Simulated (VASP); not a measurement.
# Rh (P6_3/mmc) in VASP: notebook

Rh is run at these levels: LDA; tasks: single point.

Everything below comes from runs of VASP 6.6.1. Logs are shortened: lines on timing, memory, paths and dates and some standing lists are left out, and cuts for length are marked.

## Step 1: The cell of the first run

Symmetry: P6_3/mmc, No. 194, hexagonal system. Conventional cell: a = 2.692 Å, b = 2.692 Å, c = 4.397 Å, α = 90.00°, β = 90.00°, γ = 120.00°. Within 3.6 Å of Rh (site symmetry -6m2) lie 12 Rh at 2.69 Å.

This isn't the form of Rh at room conditions, which is fcc.

## Step 2: Single point, LDA

File INCAR:

```
ALGO     = Normal         # electronic algorithm
EDIFF    = 1E-6           # SCF threshold, eV
ENCUT    = 500            # plane-wave cutoff, eV
GGA      = CA             # functional
GGA_COMPAT= F            
ISIF     = 2              # what is computed and relaxed
ISMEAR   = 0              # smearing method
LASPH    = T              # aspherical terms in the spheres
LCHARG   = F              # write CHGCAR
LREAL    = F              # projectors in reciprocal space
LWAVE    = F              # write WAVECAR
NBANDS   = 22             # bands
NELM     = 120            # most SCF steps
PREC     = Accurate       # precision mode
SIGMA    = 0.1            # smearing width, eV
```

File KPOINTS:

```
k-points
0
Gamma
  9 9 4
```

File POSCAR:

```
Rh
1.0
    2.6923490378      0.0000000000      0.0000000000
   -1.3461745189      2.3316426626      0.0000000000
    0.0000000000      0.0000000000      4.3966059788
Rh
2
Direct
    0.3333333333      0.6666666667      0.2500000000
    0.6666666667      0.3333333333      0.7500000000
```

Potentials or basis: VASP PAW LDA potentials, release 64 (Rh_pv).

Launch:

```
$ cat potpaw_LDA.64/Rh_pv/POTCAR > POTCAR
$ mpirun -np 1 vasp_std > vasp.out
```

OUTCAR:

```text
EDIFF = 1E-6
   ENCUT = 500
   GGA = CA
   ISIF = 2
   ISMEAR = 0
   LASPH = T
   LREAL = F
   NELM = 120
   PREC = Accurate

 ion  position               nearest neighbor table
   1  0.333  0.667  0.250-   2 2.69   2 2.69   2 2.69   2 2.69   2 2.69   2 2.69
   2  0.667  0.333  0.750-   1 2.69   1 2.69   1 2.69   1 2.69   1 2.69   1 2.69

  LATTYP: Found a hexagonal cell.
 ALAT       =     2.6923490378
 C/A-ratio  =     1.6330000000

  Lattice vectors:

 A1 = (   2.6923490378,   0.0000000000,   0.0000000000)
 A2 = (  -1.3461745189,   2.3316426626,   0.0000000000)
 A3 = (   0.0000000000,   0.0000000000,   4.3966059788)

Analysis of symmetry for initial positions (statically):
=====================================================================
 Subroutine PRICEL returns:
 Original cell was already a primitive cell.

 Routine SETGRP: Setting up the symmetry group for a
 hexagonal supercell.

 Subroutine GETGRP returns: Found 24 space group operations
 (whereof 12 operations were pure point group operations)
 out of a pool of 24 trial point group operations.

The static configuration has the point symmetry D_3d.
 The point group associated with its full space group is D_6h.

Analysis of symmetry for dynamics (positions and initial velocities):
=====================================================================
 Subroutine PRICEL returns:
 Original cell was already a primitive cell.

 Routine SETGRP: Setting up the symmetry group for a
 hexagonal supercell.

 Subroutine GETGRP returns: Found 24 space group operations
 (whereof 12 operations were pure point group operations)
 out of a pool of 24 trial point group operations.

The dynamic configuration has the point symmetry D_3d.
 The point group associated with its full space group is D_6h.

 Subroutine INISYM returns: Found 24 space group operations
 (whereof 12 operations are pure point group operations),
 and found     1 'primitive' translations

----------------------------------------------------------------------------------------

                                     Primitive cell

  volume of cell :      27.6001

  direct lattice vectors                    reciprocal lattice vectors
     2.692349038  0.000000000  0.000000000     0.371422868  0.214441093  0.000000000
    -1.346174519  2.331642663  0.000000000     0.000000000  0.428882185  0.000000000
     0.000000000  0.000000000  4.396605979     0.000000000  0.000000000  0.227448174

  length of vectors
     2.692349038  2.692349038  4.396605979     0.428882185  0.428882185  0.227448174

  position of ions in fractional coordinates (direct lattice)
     0.333333333  0.666666667  0.250000000
     0.666666667  0.333333333  0.750000000

  ion indices of the primitive-cell ions
   primitive index   ion index
                 1           1
                 2           2

----------------------------------------------------------------------------------------

 KPOINTS: k-points

Automatic generation of k-mesh.
 Grid dimensions read from file:
 generate k-points for:    9    9    4

 Generating k-lattice:

  Cartesian coordinates                     Fractional coordinates (reciprocal lattice)
     0.041269208  0.023826788  0.000000000     0.111111111  0.000000000  0.000000000
     0.000000000  0.047653576  0.000000000     0.000000000  0.111111111  0.000000000
     0.000000000  0.000000000  0.056862043     0.000000000  0.000000000  0.250000000

  Length of vectors
     0.047653576  0.047653576  0.056862043

  Shift w.r.t. Gamma in fractional coordinates (k-lattice)
     0.000000000  0.000000000  0.000000000

 Subroutine IBZKPT returns following result:
 ===========================================

 Found     36 irreducible k-points:

 Following reciprocal coordinates:
            Coordinates               Weight
  0.000000  0.000000  0.000000      1.000000
  0.111111  0.000000  0.000000      6.000000
  0.222222  0.000000  0.000000      6.000000
  0.333333  0.000000  0.000000      6.000000
  0.444444  0.000000  0.000000      6.000000
  0.111111  0.111111  0.000000      6.000000
[... 16 lines left out ...]
  0.333333  0.222222  0.250000     24.000000
  0.333333  0.333333  0.250000      4.000000
 [... further k-points ...]
   k-points           NKPTS =     36   k-points in BZ     NKDIM =     36   number of bands    NBANDS=     22
   number of dos      NEDOS =    301   number of ions     NIONS =      2
   total plane-waves  NPLWV =  12800
   dimension x,y,z NGX =    20 NGY =   20 NGZ =   32
   dimension x,y,z NGXF=    40 NGYF=   40 NGZF=   64
   ions per type =               2
   NGX,Y,Z   is equivalent  to a cutoff of  12.35, 12.35, 12.10 a.u.
   NGXF,Y,Z  is equivalent  to a cutoff of  24.70, 24.70, 24.20 a.u.
 SYSTEM =  unknown system
   PREC   = accura    normal or accurate (medium, high low for compatibility)
   ISTART =      0    job   : 0-new  1-cont  2-samecut
   ICHARG =      2    charge: 1-file 2-atom 10-const
   ISPIN  =      1    spin polarized calculation?
   LNONCOLLINEAR =      F non collinear calculations
   LSORBIT =      F    spin-orbit coupling
   LASPH  =      T    aspherical Exc in radial PAW
   ENCUT  =  500.0 eV  36.75 Ry    6.06 a.u.   4.91  4.91  8.02*2*pi/ulx,y,z
   NELM   =    120;   NELMIN=  2; NELMDL= -5     # of ELM steps
   EDIFF  = 0.1E-05   stopping-criterion for ELM
   LREAL  =      F    real-space projection
[... 7 lines left out ...]
   TEBEG  =    0.0;   TEEND  =   0.0 temperature during run
   PSTRESS=    0.0 pullay stress
   NELECT =      30.0000    total number of electrons
   NUPDOWN=      -1.0000    fix difference up-down
   EMIN   =  10.00;   EMAX   =-10.00  energy-range for DOS
   EFERMI =   0.00;   METHOD = LEGACY
   ISMEAR =     0;   SIGMA  =   0.10  broadening in eV -4-tet -1-fermi 0-gaus
   EFERMI_NEDOS =   21; number of points for ismear=-14 and -15
   IALGO  =     38    algorithm
   IMIX   =      4    mixing-type and parameters
     AMIX     =   0.40;   BMIX     =  1.00
     AMIX_MAG =   1.60;   BMIX_MAG =  1.00
  volume/ion in A,a.u.               =      13.80        93.13
  Fermi-wavevector in a.u.,A,eV,Ry     =   1.683236  3.180854 38.549150  2.833283
  Thomas-Fermi vector in A             =   2.766473
   LORBIT       =      0    0 simple, 1 ext, 2 COOP (PROOUT), +10 PAW based schemes
   GGA     = CA    functional components
   LHFCALC =     F    Hartree Fock is set to
   AEXX    =    0.0000 exact exchange contribution
   IVDW    =     0    specifies the selected vdW correction
   LEPSILON=     F    determine dielectric tensor
   LRPA    =     F    only Hartree local field effects (RPA)
 non-spin polarized calculation
 Gauss-broadening in eV      SIGMA  =   0.10
  energy-cutoff  :      500.00
  volume of cell :       27.60
 maximum number of plane-waves:       718
 NGX is ok and might be reduce to    20

 number of electron      30.0000008 magnetization

 Free energy of the ion-electron system (eV)
  ---------------------------------------------------
  ext. energy  EPLUGINS =         0.00000000
  ---------------------------------------------------
  free energy    TOTEN  =       -17.29197493 eV

  energy without entropy =      -17.28209531  energy(sigma->0) =      -17.28703512

 E-fermi :  11.6395     XC(G=0): -14.3278

 val. band max:       11.6362097304   @ k =   0.3333   0.0000   0.5000
 cond. band min:      11.7278132174   @ k =   0.2222   0.1111   0.5000
 fundamental gap:      0.0916034870
 Fermi energy:        11.6395447202

 k-point     1 :       0.0000    0.0000    0.0000
  band No.  band energies     occupation
      1     -35.2515      2.00000
      2     -34.6123      2.00000
      3     -34.6123      2.00000
      4     -34.5151      2.00000
      5     -34.5104      2.00000
      6     -34.5104      2.00000
[... 14 lines left out ...]
     21      29.6586      0.00000
     22      30.4160      0.00000

 k-point     2 :       0.1111    0.0000    0.0000
  band No.  band energies     occupation
      1     -35.2231      2.00000
      2     -34.6785      2.00000
      3     -34.6333      2.00000
      4     -34.5786      2.00000
      5     -34.5263      2.00000
      6     -34.5213      2.00000
[... 14 lines left out ...]
     21      30.1451      0.00000
     22      30.5876      0.00000

 k-point     3 :       0.2222    0.0000    0.0000
  band No.  band energies     occupation
      1     -35.1452      2.00000
      2     -34.8462      2.00000
      3     -34.7471      2.00000
      4     -34.6845      2.00000
      5     -34.5605      2.00000
      6     -34.5506      2.00000
[... 14 lines left out ...]
     21      29.4203      0.00000
     22      29.5866      0.00000

 k-point     4 :       0.3333    0.0000    0.0000
  band No.  band energies     occupation
      1     -35.0392      2.00000
      2     -35.0369      2.00000
      3     -34.9316      2.00000
      4     -34.7404      2.00000
      5     -34.6168      2.00000
      6     -34.5855      2.00000
[... 14 lines left out ...]
     21      26.7820      0.00000
     22      27.5921      0.00000

 k-point     5 :       0.4444    0.0000    0.0000
  band No.  band energies     occupation
      1     -35.1610      2.00000
      2     -35.0485      2.00000
      3     -34.9455      2.00000
      4     -34.7759      2.00000
      5     -34.6778      2.00000
      6     -34.6089      2.00000
[... 417 lines left out ...]
 k-point    22 :       0.2222    0.2222    0.2500
  band No.  band energies     occupation
      1     -35.0955      2.00000
      2     -35.0462      2.00000
      3     -34.8377      2.00000
      4     -34.8205      2.00000
      5     -34.7057      2.00000
      6     -34.6288      2.00000
[... 14 lines left out ...]
     21      24.9230      0.00000
     22      27.0453      0.00000

 k-point    23 :       0.3333    0.2222    0.2500
  band No.  band energies     occupation
      1     -35.1258      2.00000
      2     -35.0710      2.00000
      3     -34.9197      2.00000
      4     -34.8126      2.00000
      5     -34.7477      2.00000
      6     -34.6639      2.00000
[... 14 lines left out ...]
     21      23.6749      0.00000
     22      26.2921      0.00000

 k-point    24 :       0.3333    0.3333    0.2500
  band No.  band energies     occupation
      1     -35.0449      2.00000
      2     -35.0449      2.00000
      3     -35.0296      2.00000
      4     -34.8761      2.00000
      5     -34.7094      2.00000
      6     -34.7094      2.00000
[... 14 lines left out ...]
     21      23.4731      0.00000
     22      23.4731      0.00000

 [... further k-points ...]

------------------------ aborting loop because EDIFF is reached ----------------------------------------

  FORCE on cell =-STRESS in cart. coord.  units (eV):
  Direction    XX          YY          ZZ          XY          YZ          ZX
  --------------------------------------------------------------------------------------
  -------------------------------------------------------------------------------------
  Total       -1.6564711     -1.6564711     -2.2699889      0.0000000      0.0000000      0.0000000
  in kB      -96.1575868    -96.1575868   -131.7720854      0.0000000      0.0000000      0.0000000
  external PRESSURE =    -108.0290863 kB  Pullay stress =       0.0000000 kB

 VOLUME and BASIS-vectors are now :
 -----------------------------------------------------------------------------
  energy-cutoff  :      500.00
  volume of cell :       27.60
      direct lattice vectors                 reciprocal lattice vectors
     2.692349038  0.000000000  0.000000000     0.371422868  0.214441093  0.000000000
    -1.346174519  2.331642663  0.000000000     0.000000000  0.428882185  0.000000000
     0.000000000  0.000000000  4.396605979     0.000000000  0.000000000  0.227448174

 POSITION                                       TOTAL-FORCE (eV/Angst)
 -----------------------------------------------------------------------------------
     -0.00000      1.55443      1.09915         0.000000     -0.000000      0.000000
      1.34617      0.77721      3.29745        -0.000000      0.000000      0.000000
 -----------------------------------------------------------------------------------
    total drift:                               -0.000000      0.000000     -0.000000

  FREE ENERGIE OF THE ION-ELECTRON SYSTEM (eV)
  ---------------------------------------------------
  free  energy   TOTEN  =       -17.2919749346 eV

  energy  without entropy=      -17.2820953113  energy(sigma->0) =      -17.28703512
```

It took 15 s on 1 thread of Intel Xeon 8481C, shared host; peak memory 0.13 GiB.

What came out:

```yaml
Free_energy: -17.2920 eV
Pressure: -10.8 GPa
Band_gap_on_the_k_mesh: zero (bands 15 and 16 overlap by 2.10 eV)
```

Caveat: the cell stands under tension.

## Step 3: Single point, LDA

This run uses another cell than the first one, of 13.25 Å³/atom.

File INCAR:

```
SYSTEM = Rh
PREC = Accurate
ENCUT = 500
EDIFF = 1E-6
ISMEAR = 0
SIGMA = 0.1
LREAL = .False.
LASPH = .True.
NELM = 120
ALGO = Normal
ISIF = 2
LWAVE = .False.
LCHARG = .False.
NBANDS = 22
GGA_COMPAT = .False.
```

File KPOINTS:

```
regular mesh
0
Gamma
  9 9 4
  0 0 0
```

File POSCAR:

```
Rh
1.0
    2.6643317197      0.0000000000      0.0000000000
   -1.3321658598      2.3073789533      0.0000000000
    0.0000000000      0.0000000000      4.3097656520
Rh
2
Direct
    0.3333333333      0.6666666667      0.2500000000
    0.6666666667      0.3333333333      0.7500000000
```

Potentials or basis: VASP PAW LDA potentials, release 64 (Rh_pv).

Launch:

```
$ cat potpaw_LDA.64/Rh_pv/POTCAR > POTCAR
$ mpirun -np 1 vasp_std > vasp.out
```

It took 9 s on 1 thread of Intel Xeon (Emerald Rapids), shared host; peak memory 0.13 GiB.

The run converged. Its results:

```yaml
Free_energy: -17.3291 eV
Pressure: 1.0 GPa
Band_gap_on_the_k_mesh: zero (bands 15 and 16 overlap by 2.24 eV)
```

Levels at points of the mesh, in eV from the Fermi level:
| k point | band 13 | band 14 | band 15 | band 16 | band 17 | band 18 |
| --- | --- | --- | --- | --- | --- | --- |
| (0.00, 0.00, 0.00) | -2.60 | -1.95 | -1.95 | 0.24 | 0.24 | 0.74 |
| (0.00, 0.00, 0.50) | -3.27 | -3.27 | -0.37 | -0.37 | -0.37 | -0.37 |

Caveat: the k points lie up to 0.36 Å⁻¹ apart, too coarse for converged energies and pressures of a metal.

The gap in the log of VASP goes by the Fermi energy; the results here count the filled bands.